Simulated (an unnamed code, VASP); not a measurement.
Ni in VASP and in the unnamed code

File INCAR:

```
SYSTEM = Ni
ALGO = Normal
EDIFF = 1E-6
ENCUT = 690
GGA = CA
GGA_COMPAT = .FALSE.
ISIF = 2
ISMEAR = -1
ISPIN = 2
LASPH = .TRUE.
LCHARG = .FALSE.
LMAXMIX = 4
LORBIT = 11
LREAL = .FALSE.
LWAVE = .FALSE.
MAGMOM = 2
NBANDS = 19
NELM = 200
PREC = Accurate
SIGMA = 0.15
```

KPOINTS

```
k-points
0
G
  14 14 14
  0 0 0
```

Contents of POSCAR:

```
Ni
1.0
   -1.4369915877      1.4369915877      1.4369915877
    1.4369915877     -1.4369915877      1.4369915877
    1.4369915877      1.4369915877     -1.4369915877
Ni
1
Direct
    0.0000000000      0.0000000000      0.0000000000
```

Input for the unnamed code:

```yaml
crystal:
  lattice:
    - [-1.436991587722682, 1.436991587722682, 1.436991587722682]
    - [1.436991587722682, -1.436991587722682, 1.436991587722682]
    - [1.436991587722682, 1.436991587722682, -1.436991587722682]
  atoms:
    - { symbol: Ni, position: [0.0, 0.0, 0.0], spin: 2.0 }
basis:
  ecutwfc: 500.0
kpoints:
  mp_grid:
    grid: [14, 14, 14]
hamiltonian:
  xc: lda
magnetization:
  spin_polarized: true
scf:
  occupations:
    method: fermi_dirac
    width: 0.15
```

Alike in both runs: task single point; functional LDA; k mesh 14 × 14 × 14; occupations fermi-dirac, width 0.15 eV; collinear spin.

|  | VASP | unnamed code |
| --- | --- | --- |
| version | VASP 6.6.1 | unnamed code |
| potentials or method | VASP PAW LDA potentials, release 64 (Ni_sv_GW), cutoff 690 eV | plane waves, PAW |
| valence electrons in the cell | 18 | 18 |

|  | VASP | unnamed code | unnamed code less VASP |
| --- | --- | --- | --- |
| net moment per atom (μB) | 0.43 | 0.48 | +0.052 |
| size of the moment on the site where the two differ most (μB) | 0.45 | 0.50 | +0.056 |

LDA's correlation is that of Perdew and Zunger in VASP and of Perdew and Wang (1992) in the unnamed code. Site moments also hang on the region over which each program counts them.
